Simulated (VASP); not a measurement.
# ZrN (Fm-3m) in VASP: notebook

Runs on ZrN. Level: PBE. Tasks: single point.

Everything below comes from runs of VASP 6.6.1. Logs are shortened: lines on timing, memory, paths and dates and some standing lists are left out, and cuts for length are marked.

## (1) The cell of the first run

Symmetry: Fm-3m, No. 225, cubic system. The conventional cell has a = 4.408 Å, b = 4.408 Å, c = 4.408 Å, α = 90.00°, β = 90.00°, γ = 90.00°. Zr (site symmetry m-3m) has 6 N at 2.20 Å within 2.9 Å. Within 2.9 Å of N (site symmetry m-3m) lie 6 Zr at 2.20 Å.

## (2) Single point, PBE

File INCAR:

```
ALGO = Normal
EDIFF = 1E-6
ENCUT = 600
GGA = PE
GGA_COMPAT = F
ISIF = 2
ISMEAR = 0
LASPH = T
LCHARG = F
LREAL = F
LWAVE = F
NBANDS = 16
NELM = 120
PREC = Accurate
SIGMA = 0.1
```

File KPOINTS:

```
k-points
0
Gamma
  11 11 11
```

File POSCAR:

```
ZrN
1.0
    0.0000000000      2.2040531342      2.2040531342
    2.2040531342      0.0000000000      2.2040531342
    2.2040531342      2.2040531342      0.0000000000
Zr N
1 1
Direct
    0.5000000000      0.5000000000      0.5000000000
    0.0000000000      0.0000000000      0.0000000000
```

Potentials or basis: VASP PAW PBE potentials, release 64 (Zr_sv, N).

Run with:

```bash
$ cat potpaw_PBE.64/Zr_sv/POTCAR potpaw_PBE.64/N/POTCAR > POTCAR
$ mpirun -np 1 vasp_std > vasp.out
```

OUTCAR:

```text
EDIFF = 1E-6
   ENCUT = 600
   GGA = PE
   ISIF = 2
   ISMEAR = 0
   LASPH = T
   LREAL = F
   NELM = 120
   PREC = Accurate

 ion  position               nearest neighbor table
   1  0.500  0.500  0.500-   2 2.20   2 2.20   2 2.20   2 2.20   2 2.20   2 2.20
   2  0.000  0.000  0.000-   1 2.20   1 2.20   1 2.20   1 2.20   1 2.20   1 2.20

  LATTYP: Found a face centered cubic cell.
 ALAT       =     4.4081062684

  Lattice vectors:

 A1 = (   0.0000000000,   2.2040531342,   2.2040531342)
 A2 = (   2.2040531342,   0.0000000000,   2.2040531342)
 A3 = (   2.2040531342,   2.2040531342,   0.0000000000)

Analysis of symmetry for initial positions (statically):
=====================================================================
 Subroutine PRICEL returns:
 Original cell was already a primitive cell.

 Routine SETGRP: Setting up the symmetry group for a
 face centered cubic supercell.

 Subroutine GETGRP returns: Found 48 space group operations
 (whereof 48 operations were pure point group operations)
 out of a pool of 48 trial point group operations.

The static configuration has the point symmetry O_h .

Analysis of symmetry for dynamics (positions and initial velocities):
=====================================================================
 Subroutine PRICEL returns:
 Original cell was already a primitive cell.

 Routine SETGRP: Setting up the symmetry group for a
 face centered cubic supercell.

 Subroutine GETGRP returns: Found 48 space group operations
 (whereof 48 operations were pure point group operations)
 out of a pool of 48 trial point group operations.

The dynamic configuration has the point symmetry O_h .

 Subroutine INISYM returns: Found 48 space group operations
 (whereof 48 operations are pure point group operations),
 and found     1 'primitive' translations

----------------------------------------------------------------------------------------

                                     Primitive cell

  volume of cell :      21.4139

  direct lattice vectors                    reciprocal lattice vectors
     0.000000000  2.204053134  2.204053134    -0.226854785  0.226854785  0.226854785
     2.204053134  0.000000000  2.204053134     0.226854785 -0.226854785  0.226854785
     2.204053134  2.204053134  0.000000000     0.226854785  0.226854785 -0.226854785

  length of vectors
     3.117001835  3.117001835  3.117001835     0.392924014  0.392924014  0.392924014
[... 80 lines left out ...]
   NELM   =    120;   NELMIN=  2; NELMDL= -5     # of ELM steps
   EDIFF  = 0.1E-05   stopping-criterion for ELM
   LREAL  =      F    real-space projection
   EDIFFG = 0.1E-04   stopping-criterion for IOM
   NSW    =      0    number of steps for IOM
   IBRION =     -1    ionic relax: 0-MD 1-quasi-New 2-CG
   NFREE  =      0    steps in history (QN), initial steepest desc. (CG)
   ISIF   =      2    stress and relaxation
   ISYM   =      2    0-nonsym 1-usesym 2-fastsym
   POTIM  = 0.5000    time-step for ionic-motion
   TEBEG  =    0.0;   TEEND  =   0.0 temperature during run
   PSTRESS=    0.0 pullay stress
   NELECT =      17.0000    total number of electrons
   NUPDOWN=      -1.0000    fix difference up-down
   EMIN   =  10.00;   EMAX   =-10.00  energy-range for DOS
   EFERMI =   0.00;   METHOD = LEGACY
   ISMEAR =     0;   SIGMA  =   0.10  broadening in eV -4-tet -1-fermi 0-gaus
   EFERMI_NEDOS =   21; number of points for ismear=-14 and -15
   IALGO  =     38    algorithm
   IMIX   =      4    mixing-type and parameters
     AMIX     =   0.40;   BMIX     =  1.00
     AMIX_MAG =   1.60;   BMIX_MAG =  1.00
  volume/ion in A,a.u.               =      10.71        72.25
  Fermi-wavevector in a.u.,A,eV,Ry     =   1.515860  2.864560 31.263894  2.297831
  Thomas-Fermi vector in A             =   2.625327
   LORBIT       =      0    0 simple, 1 ext, 2 COOP (PROOUT), +10 PAW based schemes
   GGA     = PE    functional components
   LHFCALC =     F    Hartree Fock is set to
   AEXX    =    0.0000 exact exchange contribution
   IVDW    =     0    specifies the selected vdW correction
   LEPSILON=     F    determine dielectric tensor
   LRPA    =     F    only Hartree local field effects (RPA)
 non-spin polarized calculation
 Gauss-broadening in eV      SIGMA  =   0.10
  energy-cutoff  :      600.00
  volume of cell :       21.41
 maximum number of plane-waves:       728
 NGX is ok and might be reduce to    28

 number of electron      17.0000000 magnetization

 Free energy of the ion-electron system (eV)
  ---------------------------------------------------
  ext. energy  EPLUGINS =         0.00000000
  ---------------------------------------------------
  free energy    TOTEN  =       -20.03769980 eV

  energy without entropy =      -20.03346636  energy(sigma->0) =      -20.03558308

 E-fermi :  13.5049     XC(G=0): -13.1344

 val. band max:       13.5016345810   @ k =  -0.0909   0.0909   0.0000
 cond. band min:      13.5283885528   @ k =   0.4545   0.1818   0.0000
 fundamental gap:      0.0267539718
 Fermi energy:        13.5049026858

 k-point     1 :       0.0000    0.0000    0.0000
  band No.  band energies     occupation
      1     -35.7371      2.00000
      2     -13.2033      2.00000
      3     -13.2033      2.00000
      4     -13.2033      2.00000
      5      -3.1992      2.00000
      6      10.7380      2.00000
[... 433 lines left out ...]
      3     -13.5509      2.00000
      4     -13.2474      2.00000
      5      -1.5984      2.00000
      6       6.9695      2.00000
[... 8 lines left out ...]
     15      27.3572      0.00000
     16      28.8867      0.00000

 [... further k-points ...]

------------------------ aborting loop because EDIFF is reached ----------------------------------------

  FORCE on cell =-STRESS in cart. coord.  units (eV):
  Direction    XX          YY          ZZ          XY          YZ          ZX
  --------------------------------------------------------------------------------------
  -------------------------------------------------------------------------------------
  Total        5.4608826      5.4608826      5.4608826     -0.0000000      0.0000000     -0.0000000
  in kB      408.5801337    408.5801337    408.5801337     -0.0000000      0.0000000     -0.0000000
  external PRESSURE =     408.5801337 kB  Pullay stress =       0.0000000 kB

 VOLUME and BASIS-vectors are now :
 -----------------------------------------------------------------------------
  energy-cutoff  :      600.00
  volume of cell :       21.41
      direct lattice vectors                 reciprocal lattice vectors
     0.000000000  2.204053134  2.204053134    -0.226854785  0.226854785  0.226854785
     2.204053134  0.000000000  2.204053134     0.226854785 -0.226854785  0.226854785
     2.204053134  2.204053134  0.000000000     0.226854785  0.226854785 -0.226854785

 POSITION                                       TOTAL-FORCE (eV/Angst)
 -----------------------------------------------------------------------------------
      2.20405      2.20405      2.20405         0.000000      0.000000      0.000000
      0.00000      0.00000      0.00000        -0.000000     -0.000000     -0.000000
 -----------------------------------------------------------------------------------
    total drift:                                0.000000      0.000000      0.000000

  FREE ENERGIE OF THE ION-ELECTRON SYSTEM (eV)
  ---------------------------------------------------
  free  energy   TOTEN  =       -20.0376998026 eV

  energy  without entropy=      -20.0334663630  energy(sigma->0) =      -20.03558308
```

OSZICAR:

```text
N       E                     dE             d eps       ncg     rms          rms(c)
DAV:   1     0.119656805189E+03    0.11966E+03   -0.97331E+03  1792   0.119E+03
DAV:   2    -0.171983511697E+02   -0.13686E+03   -0.12869E+03  2272   0.326E+02
DAV:   3    -0.233567187031E+02   -0.61584E+01   -0.61106E+01  2944   0.625E+01
DAV:   4    -0.234870153449E+02   -0.13030E+00   -0.13028E+00  2104   0.637E+00
DAV:   5    -0.234879697238E+02   -0.95438E-03   -0.95437E-03  2456   0.496E-01    0.280E+01
DAV:   6    -0.201129238398E+02    0.33750E+01   -0.67677E+00  2104   0.272E+01    0.109E+01
DAV:   7    -0.200536898317E+02    0.59234E-01   -0.47038E-01  2192   0.641E+00    0.887E+00
DAV:   8    -0.200513806692E+02    0.23092E-02   -0.17457E-01  2592   0.384E+00    0.516E+00
DAV:   9    -0.200375708026E+02    0.13810E-01   -0.29309E-02  2376   0.158E+00    0.244E-01
DAV:  10    -0.200377105129E+02   -0.13971E-03   -0.11334E-03  2384   0.341E-01    0.635E-02
DAV:  11    -0.200377020279E+02    0.84850E-05   -0.25760E-05  2104   0.541E-02    0.544E-02
DAV:  12    -0.200376994558E+02    0.25721E-05   -0.32128E-06  2376   0.145E-02    0.319E-03
DAV:  13    -0.200376998026E+02   -0.34683E-06   -0.10979E-07  1120   0.392E-03
   1 F= -.20037700E+02 E0= -.20035583E+02  d E =-.423344E-02
```

stdout:

```text
POSCAR found type information on POSCAR ZrN
 POSCAR found :  2 types and       2 ions
 scaLAPACK will be used
 LDA part: xc-table for (Slater+PW92), standard interpolation
 POSCAR, INCAR and KPOINTS ok, starting setup
 FFT: planning ... GRIDC
 FFT: planning ... GRID_SOFT
 FFT: planning ... GRID
 WAVECAR not read
 entering main loop
```

Wall time 24 s (1 thread of Intel Xeon Platinum 8259CL at 2.50GHz (Skylake/Cascade Lake), shared host); peak memory 0.17 GiB.

What came out:

| Item | Value |
| --- | --- |
| Free energy | -20.0377 eV |
| Pressure | 40.9 GPa |
| Band gap on the k mesh | zero (an odd number of electrons rules out a gap without spin polarisation) |

Caveat: the cell stands under pressure; an odd number of electrons without spin polarisation forces a metal; a magnetic or distorted state may lie lower.

## (3) Single point, PBE

This run uses another cell than the first one, of 11.19 Å³/atom.

File INCAR:

```
SYSTEM = ZrN
PREC = Accurate
ENCUT = 600
EDIFF = 1E-6
ISMEAR = 0
SIGMA = 0.1
LREAL = .FALSE.
LASPH = .TRUE.
NELM = 120
ALGO = Normal
ISIF = 2
LWAVE = .FALSE.
LCHARG = .FALSE.
GGA = PE
NBANDS = 16
GGA_COMPAT = .FALSE.
```

File KPOINTS:

```
regular mesh
0
G
  11 11 11
  0 0 0
```

File POSCAR:

```
ZrN
1.0
    0.0000000000      2.2369543003      2.2369543003
    2.2369543003      0.0000000000      2.2369543003
    2.2369543003      2.2369543003      0.0000000000
Zr N
1 1
Direct
    0.5000000000      0.5000000000      0.5000000000
    0.0000000000      0.0000000000      0.0000000000
```

Potentials or basis: VASP PAW PBE potentials, release 64 (Zr_sv, N).

Run with:

```bash
$ cat potpaw_PBE.64/Zr_sv/POTCAR potpaw_PBE.64/N/POTCAR > POTCAR
$ mpirun -np 1 vasp_std > vasp.out
```

It took 23 s on 1 thread of Intel Xeon Platinum 8259CL at 2.50GHz (Skylake/Cascade Lake), shared host; peak memory 0.17 GiB.

The run converged. Its results:

- Free energy: -20.2345 eV
- Pressure: 24.0 GPa
- Band gap on the k mesh: zero (an odd number of electrons rules out a gap without spin polarisation)

Levels at points of the mesh, in eV from the Fermi level:
| k point | band 6 | band 7 | band 8 | band 9 | band 10 | band 11 | band 12 | band 13 |
| --- | --- | --- | --- | --- | --- | --- | --- | --- |
| (0.00, 0.00, 0.00) | -2.71 | -2.71 | -2.71 | -0.39 | -0.39 | -0.39 | 1.80 | 1.80 |

Caveat: the cell stands under pressure; an odd number of electrons without spin polarisation forces a metal; a magnetic or distorted state may lie lower.

## (4) Single point, PBE

This run uses another cell than the first one, of 11.68 Å³/atom.

File INCAR:

```
SYSTEM = ZrN
PREC = Accurate ; ENCUT = 600
EDIFF = 1E-6 ; ISMEAR = 0
SIGMA = 0.1 ; LREAL = .FALSE.
LASPH = .TRUE. ; NELM = 120
ALGO = Normal ; ISIF = 2
LWAVE = .FALSE. ; LCHARG = .TRUE.
GGA = PE ; LELF = .TRUE.
LVHAR = .TRUE. ; NBANDS = 16
GGA_COMPAT = .FALSE.
```

KPOINTS is that of step 3.

File POSCAR:

```
ZrN
1.0
    0.0000000000      2.2689151084      2.2689151084
    2.2689151084      0.0000000000      2.2689151084
    2.2689151084      2.2689151084      0.0000000000
Zr N
1 1
Direct
    0.5000000000      0.5000000000      0.5000000000
    0.0000000000      0.0000000000      0.0000000000
```

Run with:

```bash
$ cat potpaw_PBE.64/Zr_sv/POTCAR potpaw_PBE.64/N/POTCAR > POTCAR
$ mpirun -np 1 vasp_std > vasp.out
```

Run time: 24 s. Hardware: 1 thread of Intel Xeon Platinum 8259CL at 2.50GHz (Skylake/Cascade Lake), shared host; peak memory 0.17 GiB.

The run converged. Its results:

| Quantity | Value |
| --- | --- |
| Free energy | -20.3387 eV |
| Pressure | 10.3 GPa |
| Band gap on the k mesh | zero (an odd number of electrons rules out a gap without spin polarisation) |

Levels at points of the mesh, in eV from the Fermi level:
```csv
k point,band 6,band 7,band 8,band 9,band 10,band 11,band 12,band 13
"(0.00, 0.00, 0.00)",-2.66,-2.66,-2.66,-0.37,-0.37,-0.37,1.70,1.70
```

Caveat: the cell stands under pressure; an odd number of electrons without spin polarisation forces a metal; a magnetic or distorted state may lie lower.

## (5) Overview

```tsv
cell	gap on the mesh (eV)	pressure (GPa)
a = 3.117 Å, angles 60.0°, 2 atoms	none	40.9
a = 3.164 Å, angles 60.0°, 2 atoms	none	24.0
a = 3.209 Å, angles 60.0°, 2 atoms	none	10.3
```

Alike in all rows: task single point; level PBE; potentials or basis VASP PAW PBE potentials, release 64 (Zr_sv, N); no spin polarisation; k mesh 11 × 11 × 11; cutoff (eV) 600; smearing gaussian 0.1 eV.

Caveats: the cell stands under pressure; an odd number of electrons without spin polarisation forces a metal; a magnetic or distorted state may lie lower.

Total energies depend on the potentials used, so only differences within one code and one set of settings carry meaning.

The gap in the log of VASP goes by the Fermi energy; the results here count the filled bands.